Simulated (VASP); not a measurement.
# PbSe (P6_3/mmc) in VASP: further runs

Aim: see how the results for PbSe move with the level of theory and the settings. Levels: PBE-based screened hybrid with 75 % exact exchange, PBE-based global hybrid with 15 % exact exchange. Tasks: single point.

All numbers are computed with VASP 6.6.1; they aren't measurements. Logs are shortened: lines on timing, memory, paths and dates and some standing lists are left out, and cuts for length are marked.

## (1) The cell of the first run

The structure is hexagonal, space group P6_3/mmc (No. 194). Conventional cell: a = 5.174 Å, b = 5.174 Å, c = 6.213 Å, α = 90.00°, β = 90.00°, γ = 120.00°. Within 3.9 Å of Pb (site symmetry -6m2) lie 5 Se at 2.99 to 3.11 Å. Within 3.9 Å of Se (site symmetry -6m2) lie 5 Pb at 2.99 to 3.11 Å.

## (2) Single point, PBE-based screened hybrid with 75 % exact exchange

Input file POSCAR:

```
PbSe
1.0
    5.1741302537      0.0000000000      0.0000000000
   -2.5870651268      4.4809282423      0.0000000000
    0.0000000000      0.0000000000      6.2132838629
Pb Se
2 2
Direct
    0.3333333333      0.6666666667      0.2500000000
    0.6666666667      0.3333333333      0.7500000000
    0.6666666667      0.3333333333      0.2500000000
    0.3333333333      0.6666666667      0.7500000000
```

Input file INCAR.step1:

```
SYSTEM = PbSe
ALGO     = Normal         ! electronic algorithm
EDIFF    = 1E-5           ! SCF threshold, eV
ENCUT    = 520            ! plane-wave cutoff, eV
GGA      = PE             ! functional
ISIF     = 2              ! what is computed and relaxed
ISMEAR   = 0              ! smearing method
KPAR     = 4            
LASPH    = .TRUE.         ! aspherical terms in the spheres
LREAL    = .FALSE.        ! projectors in reciprocal space
LWAVE    = .TRUE.         ! write WAVECAR
NBANDS   = 28             ! bands
NELM     = 80             ! most SCF steps
PREC     = Accurate       ! precision mode
SIGMA    = 0.01           ! smearing width, eV
```

Input file INCAR.step2:

```
SYSTEM = PbSe
AEXX     = 0.75           ! exact-exchange fraction
ALGO     = Normal         ! electronic algorithm
EDIFF    = 1E-7           ! SCF threshold, eV
ENCUT    = 520            ! plane-wave cutoff, eV
GGA      = PE             ! functional
HFSCREEN = 0.3            ! screening, 1/A
ISIF     = 2              ! what is computed and relaxed
ISMEAR   = 0              ! smearing method
ISTART   = 1            
KPAR     = 4            
LASPH    = .TRUE.         ! aspherical terms in the spheres
LCHARG   = .TRUE.         ! write CHGCAR
LHFCALC  = .TRUE.         ! exact exchange
LREAL    = .FALSE.        ! projectors in reciprocal space
LVHAR    = .TRUE.       
LWAVE    = .FALSE.        ! write WAVECAR
NBANDS   = 28             ! bands
NELM     = 80             ! most SCF steps
PREC     = Accurate       ! precision mode
PRECFOCK = Normal       
SIGMA    = 0.01           ! smearing width, eV
```

Input file KPOINTS:

```
k-points
0
G
  6 6 2
  0 0 0
```

Potentials or basis: VASP PAW PBE potentials, release 64 (Pb_d, Se).

Launch:

```bash
cat potpaw_PBE.64/Pb_d/POTCAR potpaw_PBE.64/Se/POTCAR > POTCAR
cp INCAR.step1 INCAR
mpirun -np 4 vasp_std > vasp.out
cp INCAR.step2 INCAR
mpirun -np 4 vasp_std > vasp.out
```

OUTCAR:

```text
SYSTEM = PbSe
   AEXX = 0.75
   EDIFF = 1E-7
   ENCUT = 520
   GGA = PE
   HFSCREEN = 0.3
   ISIF = 2
   ISMEAR = 0
   ISTART = 1
   LASPH = .TRUE.
   LHFCALC = .TRUE.
   LREAL = .FALSE.
   NELM = 80
   PREC = Accurate
   PRECFOCK = Normal

 ion  position               nearest neighbor table
   1  0.333  0.667  0.250-   3 2.99   3 2.99   3 2.99   4 3.11   4 3.11
   2  0.667  0.333  0.750-   4 2.99   4 2.99   4 2.99   3 3.11   3 3.11
   3  0.667  0.333  0.250-   1 2.99   1 2.99   1 2.99   2 3.11   2 3.11
   4  0.333  0.667  0.750-   2 2.99   2 2.99   2 2.99   1 3.11   1 3.11

  LATTYP: Found a hexagonal cell.
 ALAT       =     5.1741302537
 C/A-ratio  =     1.2008363837

  Lattice vectors:

 A1 = (   5.1741302537,   0.0000000000,   0.0000000000)
 A2 = (  -2.5870651268,   4.4809282423,   0.0000000000)
 A3 = (   0.0000000000,   0.0000000000,   6.2132838629)

Analysis of symmetry for initial positions (statically):
=====================================================================
 Subroutine PRICEL returns:
 Original cell was already a primitive cell.

 Routine SETGRP: Setting up the symmetry group for a
 hexagonal supercell.

 Subroutine GETGRP returns: Found 24 space group operations
 (whereof 12 operations were pure point group operations)
 out of a pool of 24 trial point group operations.

The static configuration has the point symmetry D_3d.
 The point group associated with its full space group is D_6h.

Analysis of symmetry for dynamics (positions and initial velocities):
=====================================================================
 Subroutine PRICEL returns:
 Original cell was already a primitive cell.

 Routine SETGRP: Setting up the symmetry group for a
 hexagonal supercell.

 Subroutine GETGRP returns: Found 24 space group operations
 (whereof 12 operations were pure point group operations)
 out of a pool of 24 trial point group operations.

The dynamic configuration has the point symmetry D_3d.
 The point group associated with its full space group is D_6h.

 Subroutine INISYM returns: Found 24 space group operations
 (whereof 12 operations are pure point group operations),
 and found     1 'primitive' translations

----------------------------------------------------------------------------------------

                                     Primitive cell

  volume of cell :     144.0544

  direct lattice vectors                    reciprocal lattice vectors
     5.174130254  0.000000000  0.000000000     0.193269197  0.111584023  0.000000000
    -2.587065127  4.480928242  0.000000000     0.000000000  0.223168046  0.000000000
     0.000000000  0.000000000  6.213283863     0.000000000  0.000000000  0.160945487

  length of vectors
     5.174130254  5.174130254  6.213283863     0.223168046  0.223168046  0.160945487

  position of ions in fractional coordinates (direct lattice)
     0.333333333  0.666666667  0.250000000
     0.666666667  0.333333333  0.750000000
     0.666666667  0.333333333  0.250000000
     0.333333333  0.666666667  0.750000000

  ion indices of the primitive-cell ions
   primitive index   ion index
                 1           1
                 2           2
                 3           3
                 4           4

----------------------------------------------------------------------------------------

 KPOINTS: k-points

Automatic generation of k-mesh.
 Grid dimensions read from file:
 generate k-points for:    6    6    2

 Generating k-lattice:

  Cartesian coordinates                     Fractional coordinates (reciprocal lattice)
     0.032211533  0.018597337  0.000000000     0.166666667 -0.000000000  0.000000000
     0.000000000  0.037194674  0.000000000     0.000000000  0.166666667  0.000000000
     0.000000000  0.000000000  0.080472744     0.000000000  0.000000000  0.500000000

  Length of vectors
     0.037194674  0.037194674  0.080472744

  Shift w.r.t. Gamma in fractional coordinates (k-lattice)
     0.000000000  0.000000000  0.000000000

 Subroutine IBZKPT returns following result:
 ===========================================

 Found     14 irreducible k-points:

 Following reciprocal coordinates:
            Coordinates               Weight
  0.000000  0.000000  0.000000      1.000000
  0.166667 -0.000000  0.000000      6.000000
  0.333333  0.000000  0.000000      6.000000
  0.500000  0.000000  0.000000      3.000000
  0.166667  0.166667  0.000000      6.000000
  0.333333  0.166667  0.000000     12.000000
  0.333333  0.333333  0.000000      2.000000
  0.000000  0.000000  0.500000      1.000000
  0.166667 -0.000000  0.500000      6.000000
  0.333333  0.000000  0.500000      6.000000
  0.500000  0.000000  0.500000      3.000000
  0.166667  0.166667  0.500000      6.000000
  0.333333  0.166667  0.500000     12.000000
  0.333333  0.333333  0.500000      2.000000
   k-points           NKPTS =     14   k-points in BZ     NKDIM =     72   number of bands    NBANDS=     28
   number of dos      NEDOS =    301   number of ions     NIONS =      4
   total plane-waves  NPLWV =  76800
   dimension x,y,z NGX =    40 NGY =   40 NGZ =   48
   dimension x,y,z NGXF=    80 NGYF=   80 NGZF=   96
   ions per type =               2   2
   NGX,Y,Z   is equivalent  to a cutoff of  12.85, 12.85, 12.84 a.u.
   NGXF,Y,Z  is equivalent  to a cutoff of  25.70, 25.70, 25.69 a.u.
 SYSTEM =  PbSe
   PREC   = accura    normal or accurate (medium, high low for compatibility)
   ISTART =      1    job   : 0-new  1-cont  2-samecut
   ICHARG =      0    charge: 1-file 2-atom 10-const
   ISPIN  =      1    spin polarized calculation?
   LNONCOLLINEAR =      F non collinear calculations
   LSORBIT =      F    spin-orbit coupling
   LASPH  =      T    aspherical Exc in radial PAW
   ENCUT  =  520.0 eV  38.22 Ry    6.18 a.u.   9.62  9.62 11.55*2*pi/ulx,y,z
   NELM   =     80;   NELMIN=  2; NELMDL=  0     # of ELM steps
   EDIFF  = 0.1E-06   stopping-criterion for ELM
   LREAL  =      F    real-space projection
   EDIFFG = 0.1E-05   stopping-criterion for IOM
   NSW    =      0    number of steps for IOM
   IBRION =     -1    ionic relax: 0-MD 1-quasi-New 2-CG
   NFREE  =      0    steps in history (QN), initial steepest desc. (CG)
   ISIF   =      2    stress and relaxation
   ISYM   =      3    0-nonsym 1-usesym 2-fastsym
   POTIM  = 0.5000    time-step for ionic-motion
   TEBEG  =    0.0;   TEEND  =   0.0 temperature during run
   PSTRESS=    0.0 pullay stress
   NELECT =      40.0000    total number of electrons
   NUPDOWN=      -1.0000    fix difference up-down
   EMIN   =  10.00;   EMAX   =-10.00  energy-range for DOS
   EFERMI =   0.00;   METHOD = LEGACY
   ISMEAR =     0;   SIGMA  =   0.01  broadening in eV -4-tet -1-fermi 0-gaus
   EFERMI_NEDOS =   21; number of points for ismear=-14 and -15
   IALGO  =     38    algorithm
   IMIX   =      1    mixing-type and parameters
     AMIX     =   0.40;   BMIX     =  1.00
     AMIX_MAG =   1.60;   BMIX_MAG =  1.00
  volume/ion in A,a.u.               =      36.01       243.03
  Fermi-wavevector in a.u.,A,eV,Ry     =   1.068036  2.018296 15.520184  1.140701
  Thomas-Fermi vector in A             =   2.203672
   LORBIT       =      0    0 simple, 1 ext, 2 COOP (PROOUT), +10 PAW based schemes
   GGA     = PE    functional components
   LHFCALC =     T    Hartree Fock is set to
   PRECFOCK=normal    Normal, Fast or Accurate (Low or Medium for compatibility)
   ENCUT4O =  -1.0   cutoff for four orbital integrals eV
   NKREDX  =     1    reduce k-point grid by
   NKREDY  =     1    reduce k-point grid by
   NKREDZ  =     1    reduce k-point grid by
   AEXX    =    0.7500 exact exchange contribution
   HFSCREEN=    0.3000 screening length (either q_TF or 0.3 A-1)
   HFSCREENC=   0.3000 screening length for correlation (either q_TF or 0.3 A-1)
   ENCUTFOCK=  -1.0 apply spherical cutoff to Coloumb kernel
   IVDW    =     0    specifies the selected vdW correction
   LEPSILON=     F    determine dielectric tensor
   LRPA    =     F    only Hartree local field effects (RPA)
 non-spin polarized calculation
 Gauss-broadening in eV      SIGMA  =   0.01
  energy-cutoff  :      520.00
  volume of cell :      144.05
 maximum number of plane-waves:      3912
 NGX is ok and might be reduce to    40

 number of electron      39.9999997 magnetization

 Free energy of the ion-electron system (eV)
  ---------------------------------------------------
  ext. energy  EPLUGINS =         0.00000000
  ---------------------------------------------------
  free energy    TOTEN  =       -23.52221586 eV

  energy without entropy =      -23.52221586  energy(sigma->0) =      -23.52221586

 E-fermi :   2.3675     XC(G=0):  -4.6117

 val. band max:        2.3209130924   @ k =   0.3333   0.3333   0.5000
 cond. band min:       4.7933270439   @ k =   0.3333   0.3333   0.5000
 fundamental gap:      2.4724139515
 Fermi energy:         2.3674624366

 k-point     1 :       0.0000    0.0000    0.0000
  band No.  band energies     occupation
      1     -19.5272      2.00000
      2     -19.4151      2.00000
      3     -19.3881      2.00000
      4     -19.3881      2.00000
      5     -19.3860      2.00000
      6     -19.3860      2.00000
[... 20 lines left out ...]
     27      10.0120      0.00000
     28      10.2349      0.00000

 k-point     2 :       0.1667   -0.0000    0.0000
  band No.  band energies     occupation
      1     -19.5218      2.00000
      2     -19.4208      2.00000
      3     -19.3894      2.00000
      4     -19.3875      2.00000
      5     -19.3866      2.00000
      6     -19.3844      2.00000
[... 20 lines left out ...]
     27       9.5487      0.00000
     28       9.8365      0.00000

 k-point     3 :       0.3333    0.0000    0.0000
  band No.  band energies     occupation
      1     -19.5079      2.00000
      2     -19.4377      2.00000
      3     -19.3917      2.00000
      4     -19.3860      2.00000
      5     -19.3855      2.00000
      6     -19.3822      2.00000
[... 306 lines left out ...]
      3     -19.4014      2.00000
      4     -19.4014      2.00000
      5     -19.3831      2.00000
      6     -19.3831      2.00000
[... 20 lines left out ...]
     27      10.4068      0.00000
     28      10.4068      0.00000

 k-point    14 :       0.3333    0.3333    0.5000
  band No.  band energies     occupation
      1     -19.4406      2.00000
      2     -19.4406      2.00000
      3     -19.4047      2.00000
      4     -19.4047      2.00000
      5     -19.3806      2.00000
      6     -19.3806      2.00000
[... 20 lines left out ...]
     27      10.4041      0.00000
     28      10.4041      0.00000

------------------------ aborting loop because EDIFF is reached ----------------------------------------

  FORCE on cell =-STRESS in cart. coord.  units (eV):
  Direction    XX          YY          ZZ          XY          YZ          ZX
  --------------------------------------------------------------------------------------
  -------------------------------------------------------------------------------------
  Total       -1.5022180     -1.5022180      1.5119985     -0.0000000      0.0000000      0.0000000
  in kB      -16.7077128    -16.7077128     16.8164921     -0.0000000      0.0000000      0.0000000
  external PRESSURE =      -5.5329778 kB  Pullay stress =       0.0000000 kB

 VOLUME and BASIS-vectors are now :
 -----------------------------------------------------------------------------
  energy-cutoff  :      520.00
  volume of cell :      144.05
      direct lattice vectors                 reciprocal lattice vectors
     5.174130254  0.000000000  0.000000000     0.193269197  0.111584023  0.000000000
    -2.587065127  4.480928242  0.000000000     0.000000000  0.223168046  0.000000000
     0.000000000  0.000000000  6.213283863     0.000000000  0.000000000  0.160945487

 POSITION                                       TOTAL-FORCE (eV/Angst)
 -----------------------------------------------------------------------------------
     -0.00000      2.98729      1.55332        -0.000000      0.000000     -0.000000
      2.58707      1.49364      4.65996         0.000000     -0.000000      0.000000
      2.58707      1.49364      1.55332        -0.000000      0.000000     -0.000000
     -0.00000      2.98729      4.65996         0.000000     -0.000000     -0.000000
 -----------------------------------------------------------------------------------
    total drift:                               -0.000000      0.000000     -0.000000

  FREE ENERGIE OF THE ION-ELECTRON SYSTEM (eV)
  ---------------------------------------------------
  free  energy   TOTEN  =       -23.5222158556 eV

  energy  without entropy=      -23.5222158556  energy(sigma->0) =      -23.52221586
```

Run time: 44 min. Hardware: 4 MPI ranks of Intel Xeon Platinum 8488C (Sapphire Rapids), shared host; peak memory 0.43 GiB.

What came out:

```
Free energy            : -23.5222 eV
Pressure               : -0.6 GPa
Band gap on the k mesh : 2.47 eV
```

Caveat: the k points lie up to 0.51 Å⁻¹ apart; the PAW data sets were made with another functional, which shifts forces and pressure a little; spin-orbit coupling is left out, which moves the levels of the heavy elements. A k mesh can miss the band edges.

## (3) Single point, PBE-based global hybrid with 15 % exact exchange

POSCAR is that of step 2.

Input file INCAR.step1:

```
PREC = Accurate
ENCUT = 520
EDIFF = 1E-5
ISMEAR = 0
SIGMA = 0.01
LREAL = False
LASPH = True
NELM = 100
ALGO = Normal
ISIF = 2
LWAVE = True
GGA = PE
NBANDS = 28
KPAR = 4
```

Input file INCAR.step2:

```
PREC = Accurate
ENCUT = 520
EDIFF = 1E-6
ISMEAR = 0
SIGMA = 0.01
LREAL = False
LASPH = True
NELM = 100
ALGO = Normal
ISIF = 2
LWAVE = False
LCHARG = True
GGA = PE
LHFCALC = True
AEXX = 0.15
PRECFOCK = Normal
LVHAR = True
ISTART = 1
NBANDS = 28
KPAR = 4
```

Input file KPOINTS:

```
Automatic mesh
0
Gamma
  6 6 2
```

Potentials or basis: VASP PAW PBE potentials, release 64 (Pb_d, Se).

Launch:

```bash
cat potpaw_PBE.64/Pb_d/POTCAR potpaw_PBE.64/Se/POTCAR > POTCAR
cp INCAR.step1 INCAR
mpirun -np 4 vasp_std > vasp.out
cp INCAR.step2 INCAR
mpirun -np 4 vasp_std > vasp.out
```

Run time: 27 min. Hardware: 4 MPI ranks of Intel Xeon Platinum 8488C (Sapphire Rapids), shared host; peak memory 0.33 GiB.

Results (log left out):

```yaml
Free_energy: -18.6966 eV
Pressure: 0.9 GPa
Band_gap_on_the_k_mesh: 1.84 eV
```

Stress tensor (GPa, compression positive):
```
-0.47  0.00  0.00
 0.00 -0.47  0.00
 0.00  0.00  3.72
```

Levels at points of the mesh, in eV from the valence-band top:
```csv
k point,band 16,band 17,band 18,band 19,band 20,band 21,band 22,band 23,band 24,band 25
"(0.00, 0.00, 0.00)",-3.16,-3.16,-1.88,-1.88,-1.87,2.41,2.41,3.94,3.94,5.36
"(0.50, 0.00, 0.00)",-3.86,-2.97,-2.31,-2.21,-0.68,3.37,3.97,4.86,4.91,5.96
"(0.00, 0.00, 0.50)",-2.54,-2.54,-2.54,-1.47,-1.47,2.81,2.81,2.81,2.81,3.13
"(0.50, 0.00, 0.50)",-3.16,-1.88,-1.88,-0.75,-0.75,2.07,2.07,3.67,3.67,5.04
```

Caveat: the k points lie up to 0.51 Å⁻¹ apart; the PAW data sets were made with another functional, which shifts forces and pressure a little; spin-orbit coupling is left out, which moves the levels of the heavy elements.
